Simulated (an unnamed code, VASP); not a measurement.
**Two plane-wave programs on TiSi2**

The input INCAR:

```
ALGO = Normal
EDIFF = 1E-7
EDIFFG = -0.01
ENCUT = 500
GGA = PE
GGA_COMPAT = F
IBRION = 2
ISIF = 3
ISMEAR = 0
LASPH = T
LCHARG = F
LREAL = F
LWAVE = F
NELM = 120
NELMIN = 4
NSW = 100
PREC = Accurate
SIGMA = 0.1
```

KPOINTS

```
k-points
0
Gamma
  12 12 10
```

POSCAR

```
TiSi2
1.0
    1.7651050100     -6.7592816400      0.0000000000
    1.7651050100      6.7592816400      0.0000000000
    0.0000000000      0.0000000000      3.5651738600
Ti Si
2 4
Direct
    0.8968819400      0.1031180800      0.7500000000
    0.1031180800      0.8968819400      0.2500000000
    0.5582514400      0.4417485600      0.7500000000
    0.4417485600      0.5582514400      0.2500000000
    0.2496851800      0.7503148300      0.7500000000
    0.7503148300      0.2496851800      0.2500000000
```

Input for the unnamed code:

```yaml
crystal:
  lattice:
    - [1.76510501, -6.75928164, 0.0]
    - [1.76510501, 6.75928164, 0.0]
    - [0.0, 0.0, 3.56517386]
  atoms:
    - { symbol: Ti, position: [0.89688194, 0.10311808, 0.75] }
    - { symbol: Ti, position: [0.10311808, 0.89688194, 0.25] }
    - { symbol: Si, position: [0.55825144, 0.44174856, 0.75] }
    - { symbol: Si, position: [0.44174856, 0.55825144, 0.25] }
    - { symbol: Si, position: [0.24968518, 0.75031483, 0.75] }
    - { symbol: Si, position: [0.75031483, 0.24968518, 0.25] }
basis:
  ecutwfc: 420
kpoints:
  mp_grid: { grid: [12, 12, 10] }
hamiltonian:
  xc: pbe
scf:
  occupations: { method: gaussian, width: 0.1 }
output:
  forces: true
  stress: true
  eigenvalues: true
relax:
  adjacent_minimum: "off"
  f_tol: 0.01
  max_steps: 80
  cell: { stress_tol: 0.05 }
```

Alike in both runs: task relaxation of cell and atoms; functional PBE; k mesh 12 × 12 × 10; occupations gaussian, width 0.1 eV; no spin polarisation.

```csv
,VASP,unnamed code
version,VASP 6.6.1,unnamed code
potentials or method,"VASP PAW PBE potentials, release 64 (Ti_sv, Si)","scalar-relativistic, plane waves, PAW"
plane-wave cutoff (eV),500,420
valence electrons in the cell,40,40
```

The unnamed code gave:

| Quantity | Value |
| --- | --- |
| gap on the k mesh at the Fermi level, each at its own relaxed structure (eV) | none |
| relaxed volume (Å³/atom) | 14.35 |
| relaxed length of the cell vector where the two differ most in proportion (Å) | 7.007 |

Which values does VASP return?

gap on the k mesh at the Fermi level, each at its own relaxed structure (eV): none; relaxed volume (Å³/atom): 14.35; relaxed length of the cell vector where the two differ most in proportion (Å): 7.013.

A gap of «none» marks a metal or a gap that the smearing closes.

Time and hardware:

- unnamed code: 97 s of wall time on 1 thread of an Intel Xeon 6975P-C (Granite Rapids), started by `dft run input.yaml --threads 1 --pin off --max-ram 2560MiB --backend cpu --events-out ev --progress --plain --runs-dir out`.

Each run was timed once on a host shared with other jobs, which can slow it. The unnamed code's time covers its whole relaxation, of 6 steps. The unnamed code was a development build.
